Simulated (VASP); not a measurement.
# BiN (P4/nmm) in VASP: further runs, part 3 of 3

VASP 6.6.1. Earlier steps stand in the parts before.

## 4. Single point, PBEsol

This run uses another cell than the first one, of 21.81 Å³/atom.

Contents of INCAR:

```
  ALGO = Normal
  EDIFF = 1E-6
  ENCUT = 520
  GGA = PS
  ISIF = 2
  ISMEAR = 0
  LASPH = T
  LCHARG = F
  LREAL = F
  LWAVE = F
  NBANDS = 28
  NELM = 100
  PREC = Accurate
  SIGMA = 0.05
```

Contents of KPOINTS:

```
k-points
0
Gamma
  8 8 6
```

Contents of POSCAR:

```
BiN
1.0
    4.0523051354      0.0000000000      0.0000000000
    0.0000000000      4.0523051354      0.0000000000
    0.0000000000      0.0000000000      5.3118893794
Bi N
2 2
Direct
    0.5000000000      0.0000000000      0.2086526736
    0.0000000000      0.5000000000      0.7913473264
    0.0000000000      0.0000000000      0.0000000000
    0.5000000000      0.5000000000      0.0000000000
```

Potentials or basis: VASP PAW PBE potentials, release 64 (Bi_d, N).

On the command line:

```console
$ cat potpaw_PBE.64/Bi_d/POTCAR potpaw_PBE.64/N/POTCAR > POTCAR
$ mpirun -np 1 vasp_std > vasp.out
```

OUTCAR:

```text
EDIFF = 1E-6
   ENCUT = 520
   GGA = PS
   ISIF = 2
   ISMEAR = 0
   LASPH = T
   LREAL = F
   NELM = 100
   PREC = Accurate

 ion  position               nearest neighbor table
   1  0.500  0.000  0.209-   3 2.31   4 2.31   4 2.31   3 2.31   2 3.62   2 3.62   2 3.62   2 3.62

   2  0.000  0.500  0.791-   3 2.31   4 2.31   3 2.31   4 2.31   1 3.62   1 3.62   1 3.62   1 3.62

   3  0.000  0.000  0.000-   1 2.31   2 2.31   2 2.31   1 2.31
   4  0.500  0.500  0.000-   1 2.31   2 2.31   1 2.31   2 2.31

  LATTYP: Found a simple tetragonal cell.
 ALAT       =     4.0523051354
 C/A-ratio  =     1.3108315396

  Lattice vectors:

 A1 = (   4.0523051354,   0.0000000000,   0.0000000000)
 A2 = (   0.0000000000,   4.0523051354,   0.0000000000)
 A3 = (   0.0000000000,   0.0000000000,   5.3118893794)

Analysis of symmetry for initial positions (statically):
=====================================================================
 Subroutine PRICEL returns:
 Original cell was already a primitive cell.

 Routine SETGRP: Setting up the symmetry group for a
 simple tetragonal supercell.

 Subroutine GETGRP returns: Found 16 space group operations
 (whereof  8 operations were pure point group operations)
 out of a pool of 16 trial point group operations.

The static configuration has the point symmetry D_2d.
 The point group associated with its full space group is D_4h.

Analysis of symmetry for dynamics (positions and initial velocities):
=====================================================================
 Subroutine PRICEL returns:
 Original cell was already a primitive cell.

 Routine SETGRP: Setting up the symmetry group for a
 simple tetragonal supercell.

 Subroutine GETGRP returns: Found 16 space group operations
 (whereof  8 operations were pure point group operations)
 out of a pool of 16 trial point group operations.

The dynamic configuration has the point symmetry D_2d.
 The point group associated with its full space group is D_4h.

 Subroutine INISYM returns: Found 16 space group operations
 (whereof  8 operations are pure point group operations),
 and found     1 'primitive' translations

----------------------------------------------------------------------------------------

                                     Primitive cell

  volume of cell :      87.2275

  direct lattice vectors                    reciprocal lattice vectors
     4.052305135  0.000000000  0.000000000     0.246773125  0.000000000  0.000000000
     0.000000000  4.052305135  0.000000000     0.000000000  0.246773125  0.000000000
     0.000000000  0.000000000  5.311889379     0.000000000  0.000000000  0.188256932

  length of vectors
     4.052305135  4.052305135  5.311889379     0.246773125  0.246773125  0.188256932

  position of ions in fractional coordinates (direct lattice)
     0.500000000  0.000000000  0.208652674
     0.000000000  0.500000000  0.791347326
     0.000000000  0.000000000  0.000000000
     0.500000000  0.500000000  0.000000000

  ion indices of the primitive-cell ions
   primitive index   ion index
                 1           1
                 2           2
                 3           3
                 4           4

----------------------------------------------------------------------------------------

 KPOINTS: k-points

Automatic generation of k-mesh.
 Grid dimensions read from file:
 generate k-points for:    8    8    6

 Generating k-lattice:

  Cartesian coordinates                     Fractional coordinates (reciprocal lattice)
     0.030846641  0.000000000  0.000000000     0.125000000  0.000000000  0.000000000
     0.000000000  0.030846641  0.000000000     0.000000000  0.125000000  0.000000000
     0.000000000  0.000000000  0.031376155     0.000000000  0.000000000  0.166666667

  Length of vectors
     0.030846641  0.030846641  0.031376155

  Shift w.r.t. Gamma in fractional coordinates (k-lattice)
     0.000000000  0.000000000  0.000000000

 Subroutine IBZKPT returns following result:
 ===========================================

 Found     60 irreducible k-points:

 Following reciprocal coordinates:
            Coordinates               Weight
  0.000000  0.000000  0.000000      1.000000
  0.125000  0.000000  0.000000      4.000000
  0.250000  0.000000  0.000000      4.000000
  0.375000  0.000000  0.000000      4.000000
  0.500000  0.000000  0.000000      2.000000
  0.125000  0.125000  0.000000      4.000000
[... 16 lines left out ...]
  0.375000  0.125000  0.166667     16.000000
  0.500000  0.125000  0.166667      8.000000
 [... further k-points ...]
   k-points           NKPTS =     60   k-points in BZ     NKDIM =     60   number of bands    NBANDS=     28
   number of dos      NEDOS =    301   number of ions     NIONS =      4
   total plane-waves  NPLWV =  36000
   dimension x,y,z NGX =    30 NGY =   30 NGZ =   40
   dimension x,y,z NGXF=    60 NGYF=   60 NGZF=   80
   ions per type =               2   2
   NGX,Y,Z   is equivalent  to a cutoff of  12.31, 12.31, 12.52 a.u.
   NGXF,Y,Z  is equivalent  to a cutoff of  24.62, 24.62, 25.04 a.u.
 SYSTEM =  unknown system
   PREC   = accura    normal or accurate (medium, high low for compatibility)
   ISTART =      0    job   : 0-new  1-cont  2-samecut
   ICHARG =      2    charge: 1-file 2-atom 10-const
   ISPIN  =      1    spin polarized calculation?
   LNONCOLLINEAR =      F non collinear calculations
   LSORBIT =      F    spin-orbit coupling
   LASPH  =      T    aspherical Exc in radial PAW
   ENCUT  =  520.0 eV  38.22 Ry    6.18 a.u.   7.53  7.53  9.88*2*pi/ulx,y,z
   NELM   =    100;   NELMIN=  2; NELMDL= -5     # of ELM steps
   EDIFF  = 0.1E-05   stopping-criterion for ELM
   LREAL  =      F    real-space projection
   EDIFFG = 0.1E-04   stopping-criterion for IOM
   NSW    =      0    number of steps for IOM
   IBRION =     -1    ionic relax: 0-MD 1-quasi-New 2-CG
   NFREE  =      0    steps in history (QN), initial steepest desc. (CG)
   ISIF   =      2    stress and relaxation
   ISYM   =      2    0-nonsym 1-usesym 2-fastsym
   POTIM  = 0.5000    time-step for ionic-motion
   TEBEG  =    0.0;   TEEND  =   0.0 temperature during run
   PSTRESS=    0.0 pullay stress
   NELECT =      40.0000    total number of electrons
   NUPDOWN=      -1.0000    fix difference up-down
   EMIN   =  10.00;   EMAX   =-10.00  energy-range for DOS
   EFERMI =   0.00;   METHOD = LEGACY
   ISMEAR =     0;   SIGMA  =   0.05  broadening in eV -4-tet -1-fermi 0-gaus
   EFERMI_NEDOS =   21; number of points for ismear=-14 and -15
   IALGO  =     38    algorithm
   IMIX   =      4    mixing-type and parameters
     AMIX     =   0.40;   BMIX     =  1.00
     AMIX_MAG =   1.60;   BMIX_MAG =  1.00
  volume/ion in A,a.u.               =      21.81       147.16
  Fermi-wavevector in a.u.,A,eV,Ry     =   1.262439  2.385664 21.684315  1.593752
  Thomas-Fermi vector in A             =   2.395847
   LORBIT       =      0    0 simple, 1 ext, 2 COOP (PROOUT), +10 PAW based schemes
   GGA     = PS    functional components
   LHFCALC =     F    Hartree Fock is set to
   AEXX    =    0.0000 exact exchange contribution
   IVDW    =     0    specifies the selected vdW correction
   LEPSILON=     F    determine dielectric tensor
   LRPA    =     F    only Hartree local field effects (RPA)
 non-spin polarized calculation
 Gauss-broadening in eV      SIGMA  =   0.05
  energy-cutoff  :      520.00
  volume of cell :       87.23
 maximum number of plane-waves:      2376
   NGX = 15   NGY = 15   NGZ = 19

 number of electron      40.0000002 magnetization

 Free energy of the ion-electron system (eV)
  ---------------------------------------------------
  ext. energy  EPLUGINS =         0.00000000
  ---------------------------------------------------
  free energy    TOTEN  =       -23.56223684 eV

  energy without entropy =      -23.56084134  energy(sigma->0) =      -23.56153909

 E-fermi :   5.5691     XC(G=0):  -9.7623

 val. band max:        5.5277004641   @ k =   0.1250   0.0000   0.5000
 cond. band min:       5.5868192835   @ k =   0.5000   0.5000   0.5000
 fundamental gap:      0.0591188194
 Fermi energy:         5.5691249652

 k-point     1 :       0.0000    0.0000    0.0000
  band No.  band energies     occupation
      1     -17.0937      2.00000
      2     -16.9956      2.00000
      3     -16.9956      2.00000
      4     -16.9630      2.00000
      5     -16.9349      2.00000
      6     -16.9302      2.00000
[... 20 lines left out ...]
     27      12.6580      0.00000
[... 691 lines left out ...]
      6     -16.9327      2.00000
[... 20 lines left out ...]
     27      13.2835      0.00000
     28      13.2835      0.00000

 [... further k-points ...]
[... 5 lines left out ...]
  --------------------------------------------------------------------------------------
  -------------------------------------------------------------------------------------
  Total       -1.8175121     -1.8175121     -1.3591132      0.0000000      0.0000000      0.0000000
  in kB      -33.3837093    -33.3837093    -24.9639277      0.0000000      0.0000000      0.0000000
  external PRESSURE =     -30.5771154 kB  Pullay stress =       0.0000000 kB

 VOLUME and BASIS-vectors are now :
 -----------------------------------------------------------------------------
  energy-cutoff  :      520.00
  volume of cell :       87.23
      direct lattice vectors                 reciprocal lattice vectors
     4.052305135  0.000000000  0.000000000     0.246773125  0.000000000  0.000000000
     0.000000000  4.052305135  0.000000000     0.000000000  0.246773125  0.000000000
     0.000000000  0.000000000  5.311889379     0.000000000  0.000000000  0.188256932

 POSITION                                       TOTAL-FORCE (eV/Angst)
 -----------------------------------------------------------------------------------
      2.02615      0.00000      1.10834         0.000000     -0.000000     -0.273421
      0.00000      2.02615      4.20355         0.000000      0.000000      0.273421
      0.00000      0.00000      0.00000         0.000000     -0.000000      0.000000
      2.02615      2.02615      0.00000         0.000000     -0.000000      0.000000
 -----------------------------------------------------------------------------------
    total drift:                                0.000000      0.000000      0.000000

  FREE ENERGIE OF THE ION-ELECTRON SYSTEM (eV)
  ---------------------------------------------------
  free  energy   TOTEN  =       -23.5622368439 eV

  energy  without entropy=      -23.5608413374  energy(sigma->0) =      -23.56153909
```

OSZICAR:

```text
N       E                     dE             d eps       ncg     rms          rms(c)
DAV:   1     0.435354353510E+03    0.43535E+03   -0.20589E+04  3376   0.169E+03
DAV:   2     0.281677379074E+02   -0.40719E+03   -0.39468E+03  3468   0.457E+02
DAV:   3    -0.259585121537E+02   -0.54126E+02   -0.52783E+02  4212   0.170E+02
DAV:   4    -0.285418025401E+02   -0.25833E+01   -0.25688E+01  3836   0.386E+01
DAV:   5    -0.286369068163E+02   -0.95104E-01   -0.95086E-01  4528   0.764E+00    0.123E+01
DAV:   6    -0.240616701006E+02    0.45752E+01   -0.37111E+01  4436   0.344E+01    0.612E+00
DAV:   7    -0.236032335270E+02    0.45844E+00   -0.46034E+00  3592   0.109E+01    0.283E+00
DAV:   8    -0.235891440208E+02    0.14090E-01   -0.36668E-01  3852   0.319E+00    0.151E+00
DAV:   9    -0.235647981934E+02    0.24346E-01   -0.96556E-02  3780   0.158E+00    0.413E-01
DAV:  10    -0.235628806309E+02    0.19176E-02   -0.36020E-02  4344   0.103E+00    0.213E-01
DAV:  11    -0.235623276083E+02    0.55302E-03   -0.41554E-03  4084   0.384E-01    0.127E-01
DAV:  12    -0.235622350727E+02    0.92536E-04   -0.92922E-04  4396   0.152E-01    0.131E-02
DAV:  13    -0.235622404389E+02   -0.53662E-05   -0.29367E-05  3924   0.423E-02    0.122E-02
DAV:  14    -0.235622367535E+02    0.36854E-05   -0.15601E-05  3792   0.182E-02    0.154E-03
DAV:  15    -0.235622368439E+02   -0.90357E-07   -0.16558E-06  2880   0.769E-03
   1 F= -.23562237E+02 E0= -.23561539E+02  d E =-.139551E-02
```

Run time: 2.2 min. Hardware: 1 thread of Intel Xeon Platinum 8488C (Sapphire Rapids), shared host; peak memory 0.25 GiB.

Results:

- Free energy: -23.5622 eV
- Pressure: -3.1 GPa
- Largest force: 0.273 eV/Å
- Band gap on the k mesh: zero (bands 20 and 21 overlap by 0.34 eV)

Forces in eV/Å, atoms in the order of the input:
```
Bi   0.000  0.000 -0.273
Bi   0.000  0.000  0.273
N    0.000  0.000  0.000
N    0.000  0.000  0.000
```

Levels at points of the mesh, in eV from the Fermi level:
```
           k point  band 17  band 18  band 19  band 20  band 21  band 22  band 23  band 24
(0.00, 0.00, 0.00)    -1.32    -1.32    -0.98    -0.49     0.82     2.17     4.10     4.10
(0.50, 0.00, 0.00)    -3.22    -3.22    -2.06    -2.06     2.43     2.43     5.28     5.28
(0.50, 0.50, 0.00)    -2.82    -2.82     0.02     0.02     0.85     0.85     3.68     3.68
(0.00, 0.00, 0.50)    -1.40    -1.40    -1.09    -1.07    -0.27     2.73     2.73     2.92
(0.50, 0.00, 0.50)    -3.34    -3.34    -1.12    -1.12     2.89     2.89     4.84     4.84
(0.50, 0.50, 0.50)    -3.30    -3.30     0.02     0.02     3.44     3.44     3.45     3.45
```

Caveat: the cell stands under tension; the PAW data sets were made with another functional, which shifts forces and pressure a little; spin-orbit coupling is left out, which moves the levels of the heavy elements; this functional lacks dispersion, which binds layers or chains, so the pressure and a relaxed spacing across them are unreliable.

## 5. Overview

| level | cell | gap on the mesh (eV) | pressure (GPa) | largest force (eV/Å) |
| --- | --- | --- | --- | --- |
| PBE | a = 4.049, b = 4.049, c = 5.215 Å, 4 atoms, atomic positions A | none | 0.4 | 0.04 |
| PBE | a = 4.052, b = 4.052, c = 5.312 Å, 4 atoms, atomic positions B | none | 0.1 | 0.04 |
| PBEsol | a = 4.052, b = 4.052, c = 5.312 Å, 4 atoms, atomic positions B | none | -3.1 | 0.27 |

Alike in all rows: task single point; potentials or basis VASP PAW PBE potentials, release 64 (Bi_d, N); no spin polarisation; k mesh 8 × 8 × 6; cutoff (eV) 520; smearing gaussian 0.05 eV.

Caveats: spin-orbit coupling is left out, which moves the levels of the heavy elements; this functional lacks dispersion, which binds layers or chains, so the pressure and a relaxed spacing across them are unreliable; the cell stands under tension (at least some runs); the PAW data sets were made with another functional, which shifts forces and pressure a little (at least some runs).

Absolute energies hang on the potentials; compare differences alone.

The gap in the log of VASP goes by the Fermi energy; the results here count the filled bands.